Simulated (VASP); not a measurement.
A run of VASP 6.6.1:

INCAR

```
PREC = Accurate
ENCUT = 520
EDIFF = 1E-7
ISMEAR = 0
SIGMA = 0.05
LREAL = F
LASPH = T
NELM = 100
ALGO = Normal
ISIF = 2
LWAVE = F
LCHARG = T
GGA = PE
LELF = T
LVHAR = T
NBANDS = 46
```

KPOINTS

```
regular mesh
0
Gamma
  10 10 3
```

The input POSCAR:

```
GaN
1.0
   -3.2184289111      0.0000000000      0.0000000000
   -1.6092144555     -2.7872411973      0.0000000000
   -0.8047681492     -0.4646331076     10.4860608832
Ga N
4 4
Direct
    0.3073588322      0.3073588322      0.1558158435
    0.2240088322      0.2240088322      0.6558158435
    0.5156671656      0.5156671656      0.9058158435
    0.5990171656      0.5990171656      0.4058158435
    0.1926078344      0.1926078344      0.8441841565
    0.2759578344      0.2759578344      0.3441841565
    0.6509661678      0.6509661678      0.0941841565
    0.5676161678      0.5676161678      0.5941841565
```

Potentials or basis: VASP PAW PBE potentials, release 64 (Ga_d, N).

Command:

```sh
$ cat potpaw_PBE.64/Ga_d/POTCAR potpaw_PBE.64/N/POTCAR > POTCAR
$ mpirun -np 1 vasp_std > vasp.out
```

Hardware: 1 thread of Intel(R) Xeon(R) 6975P-C (Granite Rapids), on a shared host.

**Question.** How long does it take, and how much memory?

**Answer.** It took 6.9 min on 1 thread of Intel(R) Xeon(R) 6975P-C (Granite Rapids), on a shared host, peak memory 0.37 GiB. Counts: scf iterations 18, k points 86.
